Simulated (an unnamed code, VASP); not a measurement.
Al2Ru in VASP and in the unnamed code

Contents of INCAR:

```
SYSTEM = Al2Ru
PREC = Accurate
ENCUT = 520
EDIFF = 1E-7
ISMEAR = 0
SIGMA = 0.15
LREAL = .FALSE.
LASPH = .TRUE.
NELM = 80
ALGO = Fast
ISIF = 2
LWAVE = .FALSE.
LCHARG = .FALSE.
GGA = PS
NBANDS = 17
```

File KPOINTS:

```
Automatic mesh
0
G
  22 22 22
  0 0 0
```

Contents of POSCAR:

```
Al2Ru
1.0
   -1.5138585155      1.5138585155      4.2115520738
    1.5138585155     -1.5138585155      4.2115520738
    1.5138585155      1.5138585155     -4.2115520738
Al Ru
2 1
Direct
    0.6590760825      0.6590760825      0.0000000000
    0.3409239175      0.3409239175      0.0000000000
    0.0000000000      0.0000000000      0.0000000000
```

Input for the unnamed code:

```yaml
crystal:
  lattice:
    - [-1.5138585155, 1.5138585155, 4.2115520738]
    - [1.5138585155, -1.5138585155, 4.2115520738]
    - [1.5138585155, 1.5138585155, -4.2115520738]
  atoms:
    - { symbol: Al, position: [0.6590760825, 0.6590760825, 0.0] }
    - { symbol: Al, position: [0.3409239175, 0.3409239175, 0.0] }
    - { symbol: Ru, position: [0.0, 0.0, 0.0] }
basis:
  ecutwfc: 420
kpoints:
  mp_grid: { grid: [22, 22, 22] }
hamiltonian:
  xc: pbesol
scf:
  occupations: { method: gaussian, width: 0.15 }
output:
  forces: true
  stress: true
  eigenvalues: true
```

Change from the starting cell: strain -0.030 along x and y, +0.000 along z, atoms carried along.

Alike in both runs: task single point; functional PBEsol; k mesh 22 × 22 × 22; occupations gaussian, width 0.15 eV; no spin polarisation.

|  | VASP | unnamed code |
| --- | --- | --- |
| version | VASP 6.6.1 | unnamed code |
| potentials or method | VASP PAW PBE potentials, release 64 (Al, Ru_pv) | scalar-relativistic, plane waves, PAW |
| plane-wave cutoff (eV) | 520 | 420 |
| valence electrons in the cell | 20 | 22 |

The unnamed code gave:

* gap on the k mesh at the Fermi level (eV): none
* pressure (GPa): 12.6
* traceless stress, the component that is largest in VASP (GPa): -4.74
* rms of the force components (eV/Å): 0.022

Estimate VASP's values.

gap on the k mesh at the Fermi level (eV): none; pressure (GPa): 12.7; traceless stress, the component that is largest in VASP (GPa): -4.73; rms of the force components (eV/Å): 0.022.

VASP's potentials were made for PBE, not for PBEsol. Atom by atom the forces differ by 0.001 eV/Å (rms over components). A gap of «none» marks a metal or a gap that the smearing closes. With one functional, cell and mesh, what is left measures potentials, basis and numerics. VASP's potentials hold 20 valence electrons a cell and the unnamed code's 22, so a difference there can come from the potentials and not from the codes.

Time and hardware:

- unnamed code: 8.3 s of wall time on 2 threads of an Intel Xeon Platinum 8488C (Sapphire Rapids), started by `dft run input.yaml --threads 2 --pin off --max-ram 5120MiB --backend cpu --events-out ev --progress --plain --runs-dir out`.

Each run was timed once on a host shared with other jobs, which can slow it. A time includes anything else that the run computed. The unnamed code was a development build.
